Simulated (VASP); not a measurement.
# MnO2 (P-3m1) in VASP: further runs, part 2 of 3

VASP 6.6.1. Earlier steps stand in the parts before.

### 3 Single point, LDA, collinear spin, ferromagnetic start

This run uses another cell than the first one, of 10.84 Å³/atom.

INCAR

```
SYSTEM = MnO2
PREC = Accurate ; ENCUT = 520
EDIFF = 1E-7 ; ISMEAR = -1
SIGMA = 0.03 ; LREAL = .False.
LASPH = .True. ; NELM = 150
ALGO = Normal ; ISIF = 2
LWAVE = .False. ; LCHARG = .True.
ISPIN = 2 ; MAGMOM = 4 0 0
LORBIT = 11 ; LMAXMIX = 4
GGA = CA ; LELF = .True.
LVHAR = .True. ; NBANDS = 24
```

KPOINTS

```
regular mesh
0
Gamma
  11 11 6
  0 0 0
```

POSCAR

```
MnO2
1.0
    2.8565781804      0.0000000000      0.0000000000
   -1.4282890902      2.4738692722      0.0000000000
    0.0000000000      0.0000000000      4.6013740589
Mn O
1 2
Direct
    0.0000000000      0.0000000000      0.5000000000
    0.6666666667      0.3333333333      0.2937074300
    0.3333333333      0.6666666667      0.7062925700
```

Potentials or basis: VASP PAW LDA potentials, release 64 (Mn_pv, O).

Launch:

```bash
$ cat potpaw_LDA.64/Mn_pv/POTCAR potpaw_LDA.64/O/POTCAR > POTCAR
$ mpirun -np 1 vasp_std > vasp.out
```

OUTCAR:

```text
SYSTEM = MnO2
   PREC = Accurate
   ENCUT = 520
   EDIFF = 1E-7
   ISMEAR = -1
   LREAL = .False.
   LASPH = .True.
   NELM = 150
   ISIF = 2
   ISPIN = 2
   LORBIT = 11
   GGA = CA

 ion  position               nearest neighbor table
   1  0.000  0.000  0.500-   2 1.90   3 1.90   2 1.90   3 1.90   2 1.90   3 1.90
   2  0.667  0.333  0.294-   1 1.90   1 1.90   1 1.90
   3  0.333  0.667  0.706-   1 1.90   1 1.90   1 1.90

  LATTYP: Found a hexagonal cell.
 ALAT       =     2.8565781804
 C/A-ratio  =     1.6107992739

  Lattice vectors:

 A1 = (   2.8565781804,   0.0000000000,   0.0000000000)
 A2 = (  -1.4282890902,   2.4738692722,   0.0000000000)
 A3 = (   0.0000000000,   0.0000000000,   4.6013740589)

Analysis of symmetry for initial positions (statically):
=====================================================================
 Subroutine PRICEL returns:
 Original cell was already a primitive cell.

 Routine SETGRP: Setting up the symmetry group for a
 hexagonal supercell.

 Subroutine GETGRP returns: Found 12 space group operations
 (whereof 12 operations were pure point group operations)
 out of a pool of 24 trial point group operations.

The static configuration has the point symmetry D_3d.

Analysis of symmetry for dynamics (positions and initial velocities):
=====================================================================
 Subroutine PRICEL returns:
 Original cell was already a primitive cell.

 Routine SETGRP: Setting up the symmetry group for a
 hexagonal supercell.

 Subroutine GETGRP returns: Found 12 space group operations
 (whereof 12 operations were pure point group operations)
 out of a pool of 24 trial point group operations.

The dynamic configuration has the point symmetry D_3d.

Analysis of structural, dynamic, and magnetic symmetry:
=====================================================================
 Subroutine PRICEL returns:
 Original cell was already a primitive cell.

 Routine SETGRP: Setting up the symmetry group for a
 hexagonal supercell.

 Subroutine GETGRP returns: Found 12 space group operations
 (whereof 12 operations were pure point group operations)
 out of a pool of 24 trial point group operations.

The overall configuration has the point symmetry D_3d.

 Subroutine INISYM returns: Found 12 space group operations
 (whereof 12 operations are pure point group operations),
 and found     1 'primitive' translations

----------------------------------------------------------------------------------------

                                     Primitive cell

  volume of cell :      32.5170

  direct lattice vectors                    reciprocal lattice vectors
     2.856578180  0.000000000  0.000000000     0.350069187  0.202112539  0.000000000
    -1.428289090  2.473869272  0.000000000     0.000000000  0.404225078  0.000000000
     0.000000000  0.000000000  4.601374059     0.000000000  0.000000000  0.217326387

  length of vectors
     2.856578180  2.856578180  4.601374059     0.404225078  0.404225078  0.217326387

  position of ions in fractional coordinates (direct lattice)
     0.000000000  0.000000000  0.500000000
     0.666666667  0.333333333  0.293707430
     0.333333333  0.666666667  0.706292570

  ion indices of the primitive-cell ions
[... 71 lines left out ...]
   LNONCOLLINEAR =      F non collinear calculations
   LSORBIT =      F    spin-orbit coupling
   LASPH  =      T    aspherical Exc in radial PAW
   ENCUT  =  520.0 eV  38.22 Ry    6.18 a.u.   5.31  5.31  8.56*2*pi/ulx,y,z
   NELM   =    150;   NELMIN=  2; NELMDL= -5     # of ELM steps
   EDIFF  = 0.1E-06   stopping-criterion for ELM
   LREAL  =      F    real-space projection
   EDIFFG = 0.1E-05   stopping-criterion for IOM
   NSW    =      0    number of steps for IOM
   IBRION =     -1    ionic relax: 0-MD 1-quasi-New 2-CG
   NFREE  =      0    steps in history (QN), initial steepest desc. (CG)
   ISIF   =      2    stress and relaxation
   ISYM   =      2    0-nonsym 1-usesym 2-fastsym
   POTIM  = 0.5000    time-step for ionic-motion
   TEBEG  =    0.0;   TEEND  =   0.0 temperature during run
   PSTRESS=    0.0 pullay stress
   NELECT =      25.0000    total number of electrons
   NUPDOWN=      -1.0000    fix difference up-down
   EMIN   =  10.00;   EMAX   =-10.00  energy-range for DOS
   EFERMI =   0.00;   METHOD = LEGACY
   ISMEAR =    -1;   SIGMA  =   0.03  broadening in eV -4-tet -1-fermi 0-gaus
   EFERMI_NEDOS =   21; number of points for ismear=-14 and -15
   IALGO  =     38    algorithm
   IMIX   =      4    mixing-type and parameters
     AMIX     =   0.40;   BMIX     =  1.00
     AMIX_MAG =   1.60;   BMIX_MAG =  1.00
  volume/ion in A,a.u.               =      10.84        73.15
  Fermi-wavevector in a.u.,A,eV,Ry     =   1.499747  2.834111 30.602787  2.249241
  Thomas-Fermi vector in A             =   2.611337
   LORBIT       =     11    0 simple, 1 ext, 2 COOP (PROOUT), +10 PAW based schemes
   GGA     = CA    functional components
   LHFCALC =     F    Hartree Fock is set to
   AEXX    =    0.0000 exact exchange contribution
   IVDW    =     0    specifies the selected vdW correction
   LEPSILON=     F    determine dielectric tensor
   LRPA    =     F    only Hartree local field effects (RPA)
 spin polarized calculation
  energy-cutoff  :      520.00
  volume of cell :       32.52
 maximum number of plane-waves:       890
 NGX is ok and might be reduce to    24

 number of electron      24.9999997 magnetization       2.9998112

 Free energy of the ion-electron system (eV)
  ---------------------------------------------------
  ext. energy  EPLUGINS =         0.00000000
  ---------------------------------------------------
  free energy    TOTEN  =       -26.11844271 eV

  energy without entropy =      -26.11840642  energy(sigma->0) =      -26.11842456

 E-fermi :   3.3175     XC(G=0): -11.4409

 val. band max:        3.1583189647   @ k =   0.0909   0.0000   0.5000
 cond. band min:       3.4703367707   @ k =   0.0000   0.0000   0.5000
 fundamental gap:      0.3120178060
 Fermi energy:         3.3175421252

 spin component 1

 k-point     1 :       0.0000    0.0000    0.0000
  band No.  band energies     occupation
      1     -46.7872      1.00000
      2     -46.7872      1.00000
      3     -46.7491      1.00000
      4     -16.4565      1.00000
      5     -14.0407      1.00000
      6      -3.3345      1.00000
[... 637 lines left out ...]
     23      23.7233      0.00000
     24      25.8413      0.00000

 [... further k-points ...]

 spin component 2

 k-point     1 :       0.0000    0.0000    0.0000
  band No.  band energies     occupation
      1     -44.0060      1.00000
      2     -44.0060      1.00000
      3     -43.8493      1.00000
      4     -16.2468      1.00000
      5     -13.8690      1.00000
      6      -2.5986      1.00000
[... 637 lines left out ...]
     23      24.3367      0.00000
     24      26.0157      0.00000

 [... further k-points ...]

------------------------ aborting loop because EDIFF is reached ----------------------------------------

  FORCE on cell =-STRESS in cart. coord.  units (eV):
  Direction    XX          YY          ZZ          XY          YZ          ZX
  --------------------------------------------------------------------------------------
  -------------------------------------------------------------------------------------
  Total       -1.8074172     -1.8074172     -1.1475069      0.0000000      0.0000000      0.0000000
  in kB      -89.0550596    -89.0550596    -56.5399565      0.0000000      0.0000000      0.0000000
  external PRESSURE =     -78.2166919 kB  Pullay stress =       0.0000000 kB

 VOLUME and BASIS-vectors are now :
 -----------------------------------------------------------------------------
  energy-cutoff  :      520.00
  volume of cell :       32.52
      direct lattice vectors                 reciprocal lattice vectors
     2.856578180  0.000000000  0.000000000     0.350069187  0.202112539  0.000000000
    -1.428289090  2.473869272  0.000000000     0.000000000  0.404225078  0.000000000
     0.000000000  0.000000000  4.601374059     0.000000000  0.000000000  0.217326387

 POSITION                                       TOTAL-FORCE (eV/Angst)
 -----------------------------------------------------------------------------------
      0.00000      0.00000      2.30069        -0.000000      0.000000     -0.000000
      1.42829      0.82462      1.35146        -0.000000     -0.000000      0.455327
     -0.00000      1.64925      3.24992         0.000000      0.000000     -0.455327
 -----------------------------------------------------------------------------------
    total drift:                               -0.000000      0.000000      0.000000

  FREE ENERGIE OF THE ION-ELECTRON SYSTEM (eV)
  ---------------------------------------------------
  free  energy   TOTEN  =       -26.1184427053 eV

  energy  without entropy=      -26.1184064233  energy(sigma->0) =      -26.11842456

 total charge

# of ion       s       p       d       tot
------------------------------------------
    1        0.358   6.470   4.956  11.783
    2        1.570   3.390   0.000   4.960
    3        1.570   3.390   0.000   4.960
--------------------------------------------------
tot          3.498  13.249   4.956  21.703

 magnetization (x)

# of ion       s       p       d       tot
------------------------------------------
    1        0.029   0.036   2.719   2.784
    2        0.004   0.057   0.000   0.061
    3        0.004   0.057   0.000   0.061
--------------------------------------------------
tot          0.037   0.149   2.719   2.906
```

OSZICAR:

```text
N       E                     dE             d eps       ncg     rms          rms(c)
DAV:   1     0.239417652829E+03    0.23942E+03   -0.14016E+04  8080   0.119E+03
DAV:   2    -0.192413454637E+02   -0.25866E+03   -0.24267E+03  8840   0.359E+02
DAV:   3    -0.334573320408E+02   -0.14216E+02   -0.14140E+02  9336   0.909E+01
DAV:   4    -0.335824055646E+02   -0.12507E+00   -0.12506E+00  8976   0.896E+00
DAV:   5    -0.335837938039E+02   -0.13882E-02   -0.13882E-02  9528   0.909E-01    0.314E+01
DAV:   6    -0.336289171812E+02   -0.45123E-01   -0.95996E+01  9776   0.758E+01    0.416E+01
DAV:   7    -0.273477320498E+02    0.62812E+01   -0.11032E+02  9392   0.784E+01    0.151E+01
DAV:   8    -0.263565564911E+02    0.99118E+00   -0.27568E+00  8936   0.149E+01    0.610E+00
DAV:   9    -0.261191042051E+02    0.23745E+00   -0.99368E-01 11384   0.916E+00    0.210E+00
DAV:  10    -0.261221013395E+02   -0.29971E-02   -0.84540E-02  8680   0.192E+00    0.113E+00
DAV:  11    -0.261184623153E+02    0.36390E-02   -0.62124E-03  8768   0.590E-01    0.426E-01
DAV:  12    -0.261185852704E+02   -0.12296E-03   -0.48503E-04  9008   0.208E-01    0.162E-01
DAV:  13    -0.261184458089E+02    0.13946E-03   -0.54031E-04  9560   0.257E-01    0.437E-02
DAV:  14    -0.261184419100E+02    0.38989E-05   -0.92280E-05  9512   0.900E-02    0.225E-02
DAV:  15    -0.261184430116E+02   -0.11015E-05   -0.58912E-06  8320   0.203E-02    0.118E-02
DAV:  16    -0.261184426921E+02    0.31950E-06   -0.21334E-06  9136   0.173E-02    0.263E-03
DAV:  17    -0.261184427053E+02   -0.13207E-07   -0.26468E-07  6120   0.531E-03
   1 F= -.26118443E+02 E0= -.26118425E+02  d E =-.362820E-04  mag=     2.9999
```

stdout:

```text
POSCAR found type information on POSCAR MnO
 POSCAR found :  2 types and       3 ions
 scaLAPACK will be used
 LDA part: xc-table for (Slater(with rela. corr.)+CA(PZ))
 , standard interpolation
 POSCAR, INCAR and KPOINTS ok, starting setup
 FFT: planning ... GRIDC
 FFT: planning ... GRID_SOFT
 FFT: planning ... GRID
 WAVECAR not read
 entering main loop
```

It took 90 s on 1 thread of AMD EPYC 9R45 (Zen 5), shared host; peak memory 0.18 GiB.

Results:

```yaml
Free_energy: -26.1184 eV
Pressure: -7.8 GPa
Largest_force: 0.455 eV/Å
Band_gap_on_the_k_mesh: 0.31 eV (least direct gap 0.35 eV)
Net_moment: 3.00 μB per cell
Site_moments: Mn +2.78; O +0.06 μB
Valence_electrons_inside_the_program's_atomic_spheres: Mn 11.78; O 4.96
```

Forces on the atoms (eV/Å):
```
Mn   0.000  0.000  0.000
O    0.000  0.000  0.455
O    0.000  0.000 -0.455
```

Stress tensor (GPa, compression positive):
```
-8.91  0.00  0.00
 0.00 -8.91  0.00
 0.00  0.00 -5.65
```

Levels at points of the mesh, in eV from the valence-band top:
Spin up:
```tsv
k point	band 11	band 12	band 13	band 14	band 15	band 16	band 17	band 18
(0.00, 0.00, 0.00)	-1.66	-1.66	-1.41	-0.36	2.64	2.64	6.76	10.00
(0.00, 0.00, 0.50)	-2.37	-1.71	-1.71	-0.04	2.69	2.69	8.77	9.19
```
Spin down:
| k point | band 7 | band 8 | band 9 | band 10 | band 11 | band 12 | band 13 | band 14 | band 15 | band 16 |
| --- | --- | --- | --- | --- | --- | --- | --- | --- | --- | --- |
| (0.00, 0.00, 0.00) | -5.26 | -5.26 | -1.52 | -1.52 | -1.20 | 0.32 | 0.32 | 1.97 | 4.00 | 4.00 |
| (0.00, 0.00, 0.50) | -5.25 | -4.83 | -2.60 | -1.56 | -1.56 | 0.31 | 0.31 | 2.12 | 4.06 | 4.06 |

Caveat: the cell stands under tension; a cell with one magnetic atom can't hold antiferromagnetic order, which such compounds often take.

### 4 Single point, LDA, collinear spin, ferromagnetic start

This run uses another cell than the first one, of 10.84 Å³/atom.

INCAR

```
PREC = Accurate
ENCUT = 520
EDIFF = 1E-6
ISMEAR = -1
SIGMA = 0.03
LREAL = False
LASPH = True
NELM = 150
ALGO = Normal
ISIF = 2
LWAVE = False
LCHARG = False
ISPIN = 2
MAGMOM = 4 0 0
LORBIT = 11
LMAXMIX = 4
NBANDS = 24
```

KPOINTS

```
regular mesh
0
Gamma
  11 11 6
```

POSCAR is that of step 3.

Launch:

```bash
$ cat potpaw_LDA.64/Mn_pv/POTCAR potpaw_LDA.64/O/POTCAR > POTCAR
$ mpirun -np 1 vasp_std > vasp.out
```

Wall time 79 s (1 thread of AMD EPYC 9R45 (Zen 5), shared host); peak memory 0.18 GiB.

Results (log left out):

```
Free energy                                           : -26.1184 eV
Pressure                                              : -7.9 GPa
Largest force                                         : 0.455 eV/Å
Band gap on the k mesh                                : 0.31 eV (least direct gap 0.35 eV)
Net moment                                            : 3.00 μB per cell
Site moments                                          : Mn +2.78; O +0.06 μB
Valence electrons inside the program's atomic spheres : Mn 11.78; O 4.96
```

Forces on the atoms (eV/Å):
```
Mn   0.000  0.000  0.000
O    0.000  0.000  0.455
O    0.000  0.000 -0.455
```

Stress tensor (GPa, compression positive):
```
-8.97  0.00  0.00
 0.00 -8.97  0.00
 0.00  0.00 -5.73
```

Levels at points of the mesh, in eV from the valence-band top:
Spin up:
| k point | band 11 | band 12 | band 13 | band 14 | band 15 | band 16 | band 17 | band 18 |
| --- | --- | --- | --- | --- | --- | --- | --- | --- |
| (0.00, 0.00, 0.00) | -1.66 | -1.66 | -1.41 | -0.36 | 2.64 | 2.64 | 6.76 | 10.00 |
| (0.00, 0.00, 0.50) | -2.37 | -1.71 | -1.71 | -0.04 | 2.69 | 2.69 | 8.77 | 9.19 |
Spin down:
```csv
k point,band 8,band 9,band 10,band 11,band 12,band 13,band 14,band 15
"(0.00, 0.00, 0.00)",-5.26,-1.52,-1.52,-1.20,0.32,0.32,1.97,4.00
"(0.00, 0.00, 0.50)",-4.83,-2.60,-1.56,-1.56,0.31,0.31,2.12,4.06
```

Caveat: the cell stands under tension; a cell with one magnetic atom can't hold antiferromagnetic order, which such compounds often take. A k mesh can miss the band edges.

### 5 Single point, LDA, collinear spin, ferromagnetic start (7.59 Å³/atom)

This run uses another cell than the first one, of 7.59 Å³/atom.

INCAR

```
SYSTEM = MnO2
  PREC = Accurate
  ENCUT = 700
  EDIFF = 1E-6
  ISMEAR = -1
  SIGMA = 0.03
  LREAL = .FALSE.
  LASPH = .TRUE.
  NELM = 200
  ALGO = Normal
  ISIF = 2
  LWAVE = .FALSE.
  LCHARG = .TRUE.
  ISPIN = 2
  MAGMOM = 4 0 0
  LORBIT = 11
  LMAXMIX = 4
  GGA = CA
  LELF = .TRUE.
  LVHAR = .TRUE.
  NBANDS = 24
  GGA_COMPAT = .FALSE.
```

KPOINTS

```
regular mesh
0
G
  11 11 6
  0 0 0
```

POSCAR

```
MnO2
1.0
    2.5363671977      0.0000000000      0.0000000000
   -1.2681835988      2.1965584265      0.0000000000
    0.0000000000      0.0000000000      4.0855784404
Mn O
1 2
Direct
    0.0000000000      0.0000000000      0.5000000000
    0.6666666667      0.3333333333      0.2937074300
    0.3333333333      0.6666666667      0.7062925700
```

Potentials or basis: VASP PAW LDA potentials, release 64 (Mn_sv, O).

Launch:

```bash
$ cat potpaw_LDA.64/Mn_sv/POTCAR potpaw_LDA.64/O/POTCAR > POTCAR
$ mpirun -np 1 vasp_std > vasp.out
```

Wall time 1.9 min (1 thread of Intel Xeon Platinum 8259CL at 2.50GHz (Skylake/Cascade Lake), shared host); peak memory 0.22 GiB.

The run converged. Its results:

* Free energy: -23.5759 eV
* Pressure: 132.6 GPa
* Largest force: 7.481 eV/Å
* Net moment: 2.09 μB per cell
* Site moments: Mn +1.74; O +0.12 μB
* Valence electrons inside the program's atomic spheres: Mn 13.46; O 5.21

Forces on the atoms (eV/Å):
```
Mn   0.000  0.000  0.000
O    0.000  0.000 -7.481
O    0.000  0.000  7.481
```

Stress tensor (GPa, compression positive):
```
153.59   0.00   0.00
  0.00 153.59   0.00
  0.00   0.00  90.76
```

Levels at points of the mesh, in eV from the Fermi level:
Spin up:
```csv
k point,band 11,band 12,band 13,band 14,band 15,band 16,band 17,band 18,band 19,band 20
"(0.00, 0.00, 0.00)",-2.76,-2.76,-2.63,-2.63,0.52,4.49,4.49,9.14,11.66,18.17
"(0.00, 0.00, 0.50)",-2.84,-2.84,-2.64,-2.64,1.16,4.61,4.61,10.83,13.17,13.51
```
Spin down:
```tsv
k point	band 10	band 11	band 12	band 13	band 14	band 15
(0.00, 0.00, 0.00)	-2.63	-2.48	-2.48	-0.82	-0.82	1.86
(0.00, 0.00, 0.50)	-4.89	-2.57	-2.57	-0.84	-0.84	2.42
```

Caveat: the stress differs along the axes, from 91 to 154 GPa; a cell with one magnetic atom can't hold antiferromagnetic order, which such compounds often take; semilocal functionals often make such compounds metallic where correlation or magnetic order opens a gap, which also shifts bond lengths; forces of over 1 eV/Å act on the atoms, so gaps and moduli don't describe the material at rest.

(Continued in part 3 of 3.)
